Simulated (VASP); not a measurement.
# Al16HO24 (a cell with a defect) in VASP: notebook

Al16HO24 (a cell with a defect) is run at these levels: PBE; tasks: single point.

Everything below comes from runs of VASP 6.6.1. Logs are shortened: lines on timing, memory, paths and dates and some standing lists are left out, and cuts for length are marked.

## (1) The cell of the first run

The cell holds a defect, 41 atoms: a = 5.181 Å, b = 10.361 Å, c = 10.361 Å, α = 55.29°, β = 55.29°, γ = 55.29°.

## (2) Single point, PBE

Contents of INCAR:

```
SYSTEM = Al16HO24
  ALGO = Normal
  EDIFF = 1E-6
  ENCUT = 520
  GGA = PE
  GGA_COMPAT = .FALSE.
  ISIF = 2
  ISMEAR = -1
  LASPH = .TRUE.
  LCHARG = .FALSE.
  LREAL = Auto
  LWAVE = .FALSE.
  NBANDS = 122
  NELECT = 194.0
  NELM = 120
  PREC = Accurate
  SIGMA = 0.01
```

Contents of KPOINTS:

```
k-points
0
G
  1 1 1
  0 0 0
```

Contents of POSCAR:

```
Al16HO24
1.0
    2.4039417600      1.3879164200      4.3742070900
   -4.8078835200      2.7758328500      8.7484141900
    0.0000000000     -5.5516656900      8.7484141900
Al O H
16 24 1
Direct
    0.6494728525      0.3264914604      0.2982452204
    0.8429636062      0.4258011673      0.4250205308
    0.1425768175      0.0760826181      0.0747981525
    0.3598277088      0.1746375202      0.1765845434
    0.6559004079      0.3202852928      0.8246873351
    0.8351828900      0.4317261468      0.9403461877
    0.1483680341      0.0744234155      0.5723059654
    0.3573860147      0.1802065631      0.6701439574
    0.6388252694      0.8263606483      0.3249976160
    0.8567341296      0.9237099719      0.4302353534
    0.1389251512      0.5875543699      0.0753150934
    0.3495725142      0.6852418432      0.1852831760
    0.6426159484      0.8290981463      0.8253901356
    0.8457464790      0.9372623652      0.9219703371
    0.1449170728      0.5702255871      0.5820133780
    0.3531819485      0.6732908194      0.6811515698
    0.4541969531      0.0221879383      0.3797983407
    0.9795341097      0.1107593288      0.2872539427
    0.0514200267      0.3775725310      0.2187964842
    0.7764259645      0.1802358140      0.0173306254
    0.2530064381      0.2890774571      0.4579370649
    0.5254927049      0.5239365403      0.1112120665
    0.4490169363      0.0300147796      0.8741495366
    0.9510893368      0.1334001482      0.7606868383
    0.0548910018      0.3712911854      0.7285336722
    0.7523992785      0.2181733483      0.5334948510
    0.2432735175      0.2853578632      0.9688946238
    0.5547658480      0.4753036923      0.6258329349
    0.4372114451      0.5268968852      0.3835340139
    0.9276303689      0.6324365740      0.2788946102
    0.0467078264      0.8730489990      0.2319492423
    0.7460066570      0.7275015174      0.0330471086
    0.2504629833      0.7804306010      0.4718570485
    0.5464736646      0.9701834173      0.1250582818
    0.4457788325      0.5207470898      0.8864564105
    0.9426973210      0.6288901227      0.7792297293
    0.0575210965      0.8720860954      0.7237171563
    0.7482707764      0.7141550649      0.5415877962
    0.2358182136      0.8024820559      0.9580086986
    0.5574206170      0.9784685256      0.6209792693
    0.6755035992      0.2895515886      0.1509652049
```

Potentials or basis: VASP PAW PBE potentials, release 64 (Al, O, H).

Started as:

```
cat potpaw_PBE.64/Al/POTCAR potpaw_PBE.64/O/POTCAR potpaw_PBE.64/H/POTCAR > POTCAR
mpirun -np 1 vasp_gam > vasp.out
```

OUTCAR:

```text
SYSTEM = Al16HO24
   EDIFF = 1E-6
   ENCUT = 520
   GGA = PE
   ISIF = 2
   ISMEAR = -1
   LASPH = .TRUE.
   LREAL = Auto
   NELECT = 194.0
   NELM = 120
   PREC = Accurate

 ion  position               nearest neighbor table
   1  0.649  0.326  0.298-  41 1.69  21 1.85  18 1.91  22 1.94  19 2.03  29 2.16  26 2.27   4 2.83
                             2 2.83  12 2.85   6 2.90   8 2.96  10 3.24   2 3.26   3 3.34
   2  0.843  0.426  0.425-  21 1.87  28 1.90  30 1.92  29 1.93  26 1.98  19 1.99  15 2.81   7 2.82
                            11 2.82   1 2.83   1 3.26   5 3.28   9 3.28
   3  0.143  0.076  0.075-  20 1.83  23 1.89  31 1.92  34 1.96  27 2.03  18 2.03   4 2.70  14 2.81
                             6 2.84  10 2.84  12 3.17   4 3.20   8 3.30   1 3.34
   4  0.360  0.175  0.177-  20 1.83  19 1.90  17 1.92  18 1.92  34 2.02  27 2.05   3 2.70   9 2.78
                             5 2.82   1 2.83   3 3.20   7 3.23
   5  0.656  0.320  0.825-  24 1.86  27 1.89  20 1.89  28 1.90  25 1.96  35 2.01   6 2.77   8 2.81
                             4 2.82  16 2.82  14 3.14   2 3.28   6 3.32
   6  0.835  0.432  0.940-  41 1.81  27 1.85  22 1.89  36 1.90  35 1.95  25 2.10  20 2.40   5 2.77
                            11 2.79   3 2.84  15 2.86   1 2.90  13 3.23   5 3.32
   7  0.148  0.074  0.572-  26 1.83  17 1.85  24 1.90  37 1.90  40 2.00  21 2.07   8 2.70  14 2.79
                             2 2.82  10 2.83   4 3.23   8 3.23  16 3.27
   8  0.357  0.180  0.670-  26 1.82  25 1.87  23 1.92  40 1.96  24 1.99  21 2.06   7 2.70   5 2.81
                            13 2.82   1 2.96  15 3.20   7 3.23   3 3.30
   9  0.639  0.826  0.325-  30 1.83  33 1.84  34 1.88  17 1.96  31 1.99  38 2.11  10 2.73   4 2.78
                            12 2.83  16 2.85  10 3.19  14 3.28   2 3.28
  10  0.857  0.924  0.430-  33 1.84  18 1.85  40 1.85  31 1.95  17 1.97  38 2.04   9 2.73  15 2.83
                             7 2.83   3 2.84   9 3.19  13 3.23   1 3.24
  11  0.139  0.588  0.075-  32 1.84  35 1.89  22 1.91  30 1.94  19 1.95  39 2.05  12 2.74   6 2.79
                            14 2.81   2 2.82  12 3.22  16 3.24
  12  0.350  0.685  0.185-  22 1.77  31 1.79  32 1.86  29 1.87  30 2.09  39 2.21  11 2.74   9 2.83
                             1 2.85  13 2.87   3 3.17  15 3.22  11 3.22
  13  0.643  0.829  0.825-  39 1.83  36 1.89  40 1.91  23 1.96  37 1.98  32 2.03  14 2.68   8 2.82
                            16 2.85  12 2.87  10 3.23   6 3.23  14 3.26
  14  0.846  0.937  0.922-  39 1.80  34 1.86  24 1.89  23 1.94  37 2.01  32 2.02  13 2.68   7 2.79
                            11 2.81   3 2.81   5 3.14  13 3.26   9 3.28
  15  0.145  0.570  0.582-  38 1.84  29 1.86  25 1.87  28 1.97  36 1.97  33 2.04  16 2.68   2 2.81
                            10 2.83   6 2.86   8 3.20  12 3.22  16 3.24
  16  0.353  0.673  0.681-  38 1.84  37 1.86  35 1.93  28 1.96  36 1.97  33 2.03  15 2.68   5 2.82
                            13 2.85   9 2.85  15 3.24  11 3.24   7 3.27
  17  0.454  0.022  0.380-   7 1.85   4 1.92   9 1.96  10 1.97
  18  0.980  0.111  0.287-  10 1.85   1 1.91   4 1.92   3 2.03
  19  0.051  0.378  0.219-   4 1.90  11 1.95   2 1.99   1 2.03
  20  0.776  0.180  0.017-   3 1.83   4 1.83   5 1.89   6 2.40
  21  0.253  0.289  0.458-   1 1.85   2 1.87   8 2.06   7 2.07
  22  0.525  0.524  0.111-  12 1.77   6 1.89  11 1.91   1 1.94
[... 16 lines left out ...]
  39  0.236  0.802  0.958-  14 1.80  13 1.83  11 2.05  12 2.21
  40  0.557  0.978  0.621-  10 1.85  13 1.91   8 1.96   7 2.00
  41  0.676  0.290  0.151-   1 1.69   6 1.81

  LATTYP: Found a base centered monoclinic cell.
 ALAT       =    14.1357249055
 B/A-ratio  =     0.6802457681
 C/A-ratio  =     0.3664920511
 COS(beta)  =    -0.1016821385

  Lattice vectors:

 A1 = (   7.2118252800,  -1.3879164300,  -4.3742071000)
 A2 = (   2.4039417600,   6.9395821100,  -4.3742071000)
 A3 = (   2.4039417600,   1.3879164200,   4.3742070900)

Analysis of symmetry for initial positions (statically):
=====================================================================
 Subroutine PRICEL returns:
 Original cell was already a primitive cell.

 Routine SETGRP: Setting up the symmetry group for a
 base centered monoclinic supercell.

 Subroutine GETGRP returns: Found  1 space group operations
 (whereof  1 operations were pure point group operations)
 out of a pool of  4 trial point group operations.

The static configuration has the point symmetry C_1 .

Analysis of symmetry for dynamics (positions and initial velocities):
=====================================================================
 Subroutine PRICEL returns:
 Original cell was already a primitive cell.

 Routine SETGRP: Setting up the symmetry group for a
 base centered monoclinic supercell.

 Subroutine GETGRP returns: Found  1 space group operations
 (whereof  1 operations were pure point group operations)
 out of a pool of  4 trial point group operations.

[... 108 lines left out ...]

 KPOINTS: k-points

Automatic generation of k-mesh.
 Grid dimensions read from file:
 generate k-points for:    1    1    1

 Generating k-lattice:

  Cartesian coordinates                     Fractional coordinates (reciprocal lattice)
     0.207991728  0.120084080  0.076204287     1.000000000  0.000000000  0.000000000
    -0.103995864  0.060042040  0.038102144    -0.000000000  1.000000000  0.000000000
    -0.000000000 -0.120084080  0.038102144     0.000000000  0.000000000  1.000000000

  Length of vectors
     0.251967932  0.125983966  0.125983966

  Shift w.r.t. Gamma in fractional coordinates (k-lattice)
     0.000000000  0.000000000  0.000000000

 Subroutine IBZKPT returns following result:
 ===========================================

 Found      1 irreducible k-points:

 Following reciprocal coordinates:
            Coordinates               Weight
  0.000000  0.000000  0.000000      1.000000
   k-points           NKPTS =      1   k-points in BZ     NKDIM =      1   number of bands    NBANDS=    122
   number of dos      NEDOS =    301   number of ions     NIONS =     41
   total plane-waves  NPLWV = 256000
   dimension x,y,z NGX =    40 NGY =   80 NGZ =   80
   dimension x,y,z NGXF=    80 NGYF=  160 NGZF=  160
   ions per type =              16  24   1
   NGX,Y,Z   is equivalent  to a cutoff of  12.84, 12.84, 12.84 a.u.
   NGXF,Y,Z  is equivalent  to a cutoff of  25.67, 25.67, 25.67 a.u.
 SYSTEM =  Al16HO24
   PREC   = accura    normal or accurate (medium, high low for compatibility)
   ISTART =      0    job   : 0-new  1-cont  2-samecut
   ICHARG =      2    charge: 1-file 2-atom 10-const
   ISPIN  =      1    spin polarized calculation?
   LNONCOLLINEAR =      F non collinear calculations
   LSORBIT =      F    spin-orbit coupling
   LASPH  =      T    aspherical Exc in radial PAW
   ENCUT  =  520.0 eV  38.22 Ry    6.18 a.u.   9.63 19.27 19.27*2*pi/ulx,y,z
   NELM   =    120;   NELMIN=  2; NELMDL= -5     # of ELM steps
   EDIFF  = 0.1E-05   stopping-criterion for ELM
   LREAL  =      T    real-space projection
   EDIFFG = 0.1E-04   stopping-criterion for IOM
   NSW    =      0    number of steps for IOM
   IBRION =     -1    ionic relax: 0-MD 1-quasi-New 2-CG
   NFREE  =      0    steps in history (QN), initial steepest desc. (CG)
   ISIF   =      2    stress and relaxation
   ISYM   =      2    0-nonsym 1-usesym 2-fastsym
   POTIM  = 0.5000    time-step for ionic-motion
   TEBEG  =    0.0;   TEEND  =   0.0 temperature during run
   PSTRESS=    0.0 pullay stress
   NELECT =     194.0000    total number of electrons
   NUPDOWN=      -1.0000    fix difference up-down
   EMIN   =  10.00;   EMAX   =-10.00  energy-range for DOS
   EFERMI =   0.00;   METHOD = LEGACY
   ISMEAR =    -1;   SIGMA  =   0.01  broadening in eV -4-tet -1-fermi 0-gaus
   EFERMI_NEDOS =   21; number of points for ismear=-14 and -15
   IALGO  =     38    algorithm
   IMIX   =      4    mixing-type and parameters
     AMIX     =   0.40;   BMIX     =  1.00
     AMIX_MAG =   1.60;   BMIX_MAG =  1.00
  volume/ion in A,a.u.               =       8.54        57.65
  Fermi-wavevector in a.u.,A,eV,Ry     =   1.344444  2.540631 24.592943  1.807530
  Thomas-Fermi vector in A             =   2.472437
   LORBIT       =      0    0 simple, 1 ext, 2 COOP (PROOUT), +10 PAW based schemes
   GGA     = PE    functional components
   LHFCALC =     F    Hartree Fock is set to
   AEXX    =    0.0000 exact exchange contribution
   IVDW    =     0    specifies the selected vdW correction
   LEPSILON=     F    determine dielectric tensor
   LRPA    =     F    only Hartree local field effects (RPA)
 non-spin polarized calculation
  energy-cutoff  :      520.00
  volume of cell :      350.27
 maximum number of plane-waves:      4692
 NGX is ok and might be reduce to    40

 number of electron     193.9999995 magnetization

 Free energy of the ion-electron system (eV)
  ---------------------------------------------------
  ext. energy  EPLUGINS =         0.00000000
  ---------------------------------------------------
  free energy    TOTEN  =      -287.05952737 eV

  energy without entropy =     -287.05952737  energy(sigma->0) =     -287.05952737

 E-fermi :   8.7386     XC(G=0): -11.6205

 val. band max:        8.4192425451   @ k =   0.0000   0.0000   0.0000
 cond. band min:      12.0259619585   @ k =   0.0000   0.0000   0.0000
 fundamental gap:      3.6067194134
 Fermi energy:         8.7385717580

 k-point     1 :       0.0000    0.0000    0.0000
  band No.  band energies     occupation
      1     -13.1839      2.00000
      2     -12.2132      2.00000
      3     -12.1573      2.00000
      4     -12.0741      2.00000
      5     -11.9032      2.00000
      6     -11.8892      2.00000
[... 101 lines left out ...]
    108      15.3650      0.00000
    109      15.5896      0.00000
 [bands above 109 left out]

------------------------ aborting loop because EDIFF is reached ----------------------------------------

  FORCE on cell =-STRESS in cart. coord.  units (eV):
  Direction    XX          YY          ZZ          XY          YZ          ZX
  --------------------------------------------------------------------------------------
  -------------------------------------------------------------------------------------
  Total       27.3053733     20.6615730     18.2385502     -6.7940241     -0.4903269     -5.1261527
  in kB      124.8995467     94.5096438     83.4263143    -31.0770530     -2.2428410    -23.4479177
  external PRESSURE =     100.9451683 kB  Pullay stress =       0.0000000 kB

 VOLUME and BASIS-vectors are now :
 -----------------------------------------------------------------------------
  energy-cutoff  :      520.00
  volume of cell :      350.27
      direct lattice vectors                 reciprocal lattice vectors
     2.403941760  1.387916420  4.374207090     0.207991728  0.120084080  0.076204287
    -4.807883520  2.775832850  8.748414190    -0.103995864  0.060042040  0.038102144
     0.000000000 -5.551665690  8.748414190    -0.000000000 -0.120084080  0.038102144

 POSITION                                       TOTAL-FORCE (eV/Angst)
 -----------------------------------------------------------------------------------
     -0.00844      0.15194      8.30638        -0.010587      0.000395     -0.012297
     -0.02077     -0.00766     11.13064         0.004431     -0.012980      0.008492
     -0.02305     -0.00618      1.94363        -0.021733     -0.004839     -0.011597
      0.02537      0.00384      4.64660         0.023545     -0.002885      0.022411
      0.03685     -2.77900     12.88574         0.001224     -0.031912     -0.015081
     -0.06796     -2.86292     15.65672        -0.010513      0.016497      0.006404
[... 33 lines left out ...]
     -3.36436      0.04225     16.43091         0.011222      0.013794      0.002962
      0.23174      0.90318      6.80862        -0.087987     -0.144105     -0.218637
 -----------------------------------------------------------------------------------
    total drift:                               -0.003384      0.004988      0.020227

  FREE ENERGIE OF THE ION-ELECTRON SYSTEM (eV)
  ---------------------------------------------------
  free  energy   TOTEN  =      -287.0595273669 eV

  energy  without entropy=     -287.0595273669  energy(sigma->0) =     -287.05952737
```

Run time: 2.7 min. Hardware: 1 thread of Intel Xeon (Emerald Rapids), shared host; peak memory 0.51 GiB.

What came out:

| Item | Value |
| --- | --- |
| Free energy | -287.0595 eV |
| Largest force | 0.276 eV/Å |

Forces on the atoms (eV/Å):
```
Al  -0.011  0.000 -0.012
Al   0.004 -0.013  0.008
Al  -0.022 -0.005 -0.012
Al   0.024 -0.003  0.022
Al   0.001 -0.032 -0.015
Al  -0.011  0.016  0.006
Al   0.011 -0.010 -0.013
Al  -0.013 -0.003  0.000
Al   0.015  0.016  0.005
Al  -0.006  0.013  0.020
Al   0.023 -0.015  0.014
Al  -0.023  0.022  0.025
Al   0.004  0.000 -0.002
Al   0.000 -0.014  0.010
Al   0.000  0.025 -0.005
Al  -0.007  0.003  0.014
O    0.002  0.013  0.016
O   -0.008  0.023  0.010
O    0.001  0.024 -0.010
O    0.048  0.007 -0.102
O   -0.012  0.011  0.004
O    0.058  0.036  0.027
O    0.004  0.019  0.019
O   -0.012  0.016 -0.007
O   -0.007 -0.017  0.016
O    0.003  0.021 -0.012
O   -0.034 -0.040  0.038
O    0.012 -0.009 -0.001
O    0.000  0.002  0.021
O    0.023  0.001  0.006
O   -0.007 -0.015  0.026
O    0.004  0.029  0.037
O    0.001  0.004  0.002
O    0.001 -0.010 -0.016
O    0.003 -0.011  0.015
O   -0.013  0.003  0.013
O    0.011  0.007 -0.002
O    0.005 -0.002  0.008
O    0.003  0.018  0.039
O    0.011  0.014  0.003
H   -0.088 -0.144 -0.219
```

Caveat: the k points lie up to 1.22 Å⁻¹ apart, too coarse for converged energies, forces and pressures; the cell carries a net charge on a neutralising background, which shifts energy and pressure; the cell is charged against a uniform background, so pressure and absolute levels hang on convention.

[end of part 1 of 2]
